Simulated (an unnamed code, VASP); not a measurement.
**Two plane-wave programs on CdSiN2**

```
Cd N Si
1.0
     3.08935    0.00000    0.00000
     0.00000    3.08935    0.00000
     0.00000    0.00000   10.31588
Cd N Si
2 4 2
Direct
  0.50000 0.00000 0.86162
  0.00000 0.50000 0.13838
  0.50000 0.50000 0.00000
  0.00000 0.00000 0.32471
  0.50000 0.50000 0.50000
  0.00000 0.00000 0.67529
  0.50000 0.00000 0.39568
  0.00000 0.50000 0.60432
```

Alike in both runs: task single point; functional r2SCAN; k mesh 8 × 8 × 2; occupations fermi-dirac, width 0.02 eV; no spin polarisation.

```csv
,VASP,unnamed code
version,VASP 6.6.1,unnamed code
potentials or method,"VASP PAW PBE potentials, release 64 (Cd_sv_GW, N, Si)","plane waves, PAW"
plane-wave cutoff (eV),770,500
valence electrons in the cell,68,68
```

VASP gave:

```
pressure (GPa)                     : -0.1
rms of the force components (eV/Å) : 0.005
```

Q: Estimate the unnamed code's values.

A: Pressure (GPa): 0.0; rms of the force components (eV/Å): 0.001.

VASP's potentials were made for PBE, not for r2SCAN.

Run times:

- unnamed code: 12 s of wall time on 2 threads of an Arm Neoverse V2, started by `dft run input.yaml --threads 2 --pin off --max-ram 3686MiB --backend cpu --events-out ev --progress --plain --runs-dir out`.

Each run was timed once on a shared host, so it is rough. A time includes anything else that the run computed. The unnamed code was a development build.
